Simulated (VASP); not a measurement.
# In in VASP: single point with PBE

Aim: the single point of In with PBE.

Program: VASP 6.6.1. These are calculated values, not measurements. Logs are shortened: lines on timing, memory, paths and dates and some standing lists are left out, and cuts for length are marked.

### 1 The cell of the first run

The cell holds a sheet with vacuum, 2 atoms: a = 3.851 Å, b = 3.851 Å, c = 14.000 Å, α = 90.00°, β = 90.00°, γ = 120.00°.

The cell was generated, and may not be a known phase.

### 2 Single point, PBE

Contents of INCAR:

```
SYSTEM = In
PREC = Accurate
ENCUT = 400
EDIFF = 1E-6
ISMEAR = 0
SIGMA = 0.1
LREAL = .FALSE.
LASPH = .TRUE.
NELM = 120
ALGO = Normal
ISIF = 2
LWAVE = .FALSE.
LCHARG = .FALSE.
LDIPOL = .TRUE.
IDIPOL = 3
DIPOL = 0.5 0.5 0.500
GGA = PE
NBANDS = 20
GGA_COMPAT = .FALSE.
NELMDL = -8
```

Contents of KPOINTS:

```
regular mesh
0
G
  6 6 1
  0 0 0
```

Contents of POSCAR:

```
In
1.0
    3.8513580000      0.0000000000      0.0000000000
   -1.9256790000      3.3353740000      0.0000000000
    0.0000000000      0.0000000000     14.0000000000
In
2
Direct
    0.6666666700      0.3333333300      0.5000000000
    0.3333333300      0.6666666700      0.5000000000
```

Potentials or basis: VASP PAW PBE potentials, release 64 (In_d).

Run with:

```sh
cat potpaw_PBE.64/In_d/POTCAR > POTCAR
mpirun -np 1 vasp_std > vasp.out
```

OUTCAR:

```text
SYSTEM = In
   PREC = Accurate
   ENCUT = 400
   EDIFF = 1E-6
   ISMEAR = 0
   LREAL = .FALSE.
   LASPH = .TRUE.
   NELM = 120
   ISIF = 2
   GGA = PE
   NELMDL = -8

 ion  position               nearest neighbor table
   1  0.667  0.333  0.500-   2 2.22   2 2.22   2 2.22
   2  0.333  0.667  0.500-   1 2.22   1 2.22   1 2.22

  LATTYP: Found a hexagonal cell.
 ALAT       =     3.8513580000
 C/A-ratio  =     3.6350814440

  Lattice vectors:

 A1 = (   3.8513580000,   0.0000000000,   0.0000000000)
 A2 = (  -1.9256790000,   3.3353740000,   0.0000000000)
 A3 = (   0.0000000000,   0.0000000000,  14.0000000000)

Analysis of symmetry for initial positions (statically):
=====================================================================
 Subroutine PRICEL returns:
 Original cell was already a primitive cell.

 Routine SETGRP: Setting up the symmetry group for a
 hexagonal supercell.

 Subroutine GETGRP returns: Found 24 space group operations
 (whereof 24 operations were pure point group operations)
 out of a pool of 24 trial point group operations.

The static configuration has the point symmetry D_6h.

Analysis of symmetry for dynamics (positions and initial velocities):
=====================================================================
 Subroutine PRICEL returns:
 Original cell was already a primitive cell.

 Routine SETGRP: Setting up the symmetry group for a
 hexagonal supercell.

 Subroutine GETGRP returns: Found 24 space group operations
 (whereof 24 operations were pure point group operations)
 out of a pool of 24 trial point group operations.

The dynamic configuration has the point symmetry D_6h.

 Subroutine INISYM returns: Found 24 space group operations
 (whereof 24 operations are pure point group operations),
 and found     1 'primitive' translations

----------------------------------------------------------------------------------------

                                     Primitive cell

  volume of cell :     179.8401

  direct lattice vectors                    reciprocal lattice vectors
     3.851358000  0.000000000  0.000000000     0.259648675  0.149908226  0.000000000
    -1.925679000  3.335374000  0.000000000     0.000000000  0.299816452  0.000000000
     0.000000000  0.000000000 14.000000000     0.000000000  0.000000000  0.071428571

  length of vectors
     3.851358000  3.851358115 14.000000000     0.299816461  0.299816452  0.071428571
[... 65 lines left out ...]
   EDIFFG = 0.1E-04   stopping-criterion for IOM
   NSW    =      0    number of steps for IOM
   IBRION =     -1    ionic relax: 0-MD 1-quasi-New 2-CG
   NFREE  =      0    steps in history (QN), initial steepest desc. (CG)
   ISIF   =      2    stress and relaxation
   ISYM   =      2    0-nonsym 1-usesym 2-fastsym
   POTIM  = 0.5000    time-step for ionic-motion
   TEBEG  =    0.0;   TEEND  =   0.0 temperature during run
   PSTRESS=    0.0 pullay stress
   NELECT =      26.0000    total number of electrons
   NUPDOWN=      -1.0000    fix difference up-down
   EMIN   =  10.00;   EMAX   =-10.00  energy-range for DOS
   EFERMI =   0.00;   METHOD = LEGACY
   ISMEAR =     0;   SIGMA  =   0.10  broadening in eV -4-tet -1-fermi 0-gaus
   EFERMI_NEDOS =   21; number of points for ismear=-14 and -15
   IALGO  =     38    algorithm
   IMIX   =      4    mixing-type and parameters
     AMIX     =   0.40;   BMIX     =  1.00
     AMIX_MAG =   1.60;   BMIX_MAG =  1.00
  volume/ion in A,a.u.               =      89.92       606.81
  Fermi-wavevector in a.u.,A,eV,Ry     =   0.859219  1.623688 10.044597  0.738257
  Thomas-Fermi vector in A             =   1.976541
   LORBIT       =      0    0 simple, 1 ext, 2 COOP (PROOUT), +10 PAW based schemes
   GGA     = PE    functional components
   LHFCALC =     F    Hartree Fock is set to
   AEXX    =    0.0000 exact exchange contribution
   IVDW    =     0    specifies the selected vdW correction
   LEPSILON=     F    determine dielectric tensor
   LRPA    =     F    only Hartree local field effects (RPA)
 non-spin polarized calculation
 Gauss-broadening in eV      SIGMA  =   0.10
  energy-cutoff  :      400.00
  volume of cell :      179.84
 maximum number of plane-waves:      3285
 NGX is ok and might be reduce to    28

 dipolmoment           0.000000      0.000000     -0.000000 electrons x Angstroem

 number of electron      25.9999977 magnetization

 dipolmoment           0.000000      0.000000      0.000000 electrons x Angstroem

 Free energy of the ion-electron system (eV)
  ---------------------------------------------------
  ext. energy  EPLUGINS =         0.00000000
  ---------------------------------------------------
  free energy    TOTEN  =         1.53429602 eV

  energy without entropy =        1.54152534  energy(sigma->0) =        1.53791068

 E-fermi :  -0.5210     XC(G=0):  -3.5879

 val. band max:       -0.8169345039   @ k =   0.5000   0.0000   0.0000
 cond. band min:      -0.4232492473   @ k =   0.3333   0.1667   0.0000
 fundamental gap:      0.3936852566
 Fermi energy:        -0.5210437178

 k-point     1 :       0.0000    0.0000    0.0000
  band No.  band energies     occupation
      1     -17.5575      2.00000
      2     -17.1247      2.00000
      3     -17.1247      2.00000
      4     -16.9108      2.00000
      5     -16.9108      2.00000
      6     -16.2699      2.00000
[... 150 lines left out ...]
     19       6.5660      0.00000
     20       8.2073      0.00000

------------------------ aborting loop because EDIFF is reached ----------------------------------------

 vacuum level on the upper side and lower side of the slab       (xc-potential included)        -0.196        -0.196

  FORCE on cell =-STRESS in cart. coord.  units (eV):
  Direction    XX          YY          ZZ          XY          YZ          ZX
  --------------------------------------------------------------------------------------
  -------------------------------------------------------------------------------------
  Total       29.1907132     29.1907155     -0.0293199      0.0000000      0.0000000      0.0000000
  in kB      260.0571646    260.0571853     -0.2612082      0.0000000      0.0000000      0.0000000
  external PRESSURE =     173.2843806 kB  Pullay stress =       0.0000000 kB

 VOLUME and BASIS-vectors are now :
 -----------------------------------------------------------------------------
  energy-cutoff  :      400.00
  volume of cell :      179.84
      direct lattice vectors                 reciprocal lattice vectors
     3.851358000  0.000000000  0.000000000     0.259648675  0.149908226  0.000000000
    -1.925679000  3.335374000  0.000000000     0.000000000  0.299816452  0.000000000
     0.000000000  0.000000000 14.000000000     0.000000000  0.000000000  0.071428571

 POSITION                                       TOTAL-FORCE (eV/Angst)
 -----------------------------------------------------------------------------------
      1.92568      1.11179      7.00000         0.000000      0.000000      0.000000
     -0.00000      2.22358      7.00000        -0.000000      0.000000      0.000000
 -----------------------------------------------------------------------------------
    total drift:                                0.000000      0.000000      0.000000

  FREE ENERGIE OF THE ION-ELECTRON SYSTEM (eV)
  ---------------------------------------------------
  free  energy   TOTEN  =         1.5342960162 eV

  energy  without entropy=        1.5415253415  energy(sigma->0) =        1.53791068

 vacuum level on the upper side and lower side of the slab         3.171         3.171
```

OSZICAR:

```text
N       E                     dE             d eps       ncg     rms          rms(c)
DAV:   1     0.198693309734E+03    0.19869E+03   -0.11320E+04   296   0.974E+02
DAV:   2     0.164323937613E+02   -0.18226E+03   -0.18047E+03   292   0.280E+02
DAV:   3     0.160368730195E+01   -0.14829E+02   -0.14719E+02   344   0.117E+02
[... 14 lines left out ...]
DAV:  18     0.153441063856E+01   -0.34101E-03   -0.63129E-05   296   0.376E-02    0.199E-02
DAV:  19     0.153434814032E+01   -0.62498E-04   -0.74255E-06   236   0.208E-02    0.129E-02
DAV:  20     0.153429826573E+01   -0.49875E-04   -0.65408E-06   228   0.955E-03    0.189E-03
DAV:  21     0.153429672161E+01   -0.15441E-05   -0.29390E-07   236   0.507E-03    0.938E-04
DAV:  22     0.153429601619E+01   -0.70542E-06   -0.42655E-08   220   0.148E-03
   1 F= 0.15342960E+01 E0= 0.15379107E+01  d E =-.722933E-02
```

Wall time 31 s (1 thread of Intel Xeon 8481C, shared host); peak memory 0.23 GiB.

Results:

| Property | Result |
| --- | --- |
| Free energy | 1.5343 eV |
| Band gap on the k mesh | zero (bands 13 and 14 overlap by 3.05 eV) |

Caveat: spin-orbit coupling is left out, which moves the levels of the heavy elements.

The gap in the log of VASP goes by the Fermi energy; the results here count the filled bands.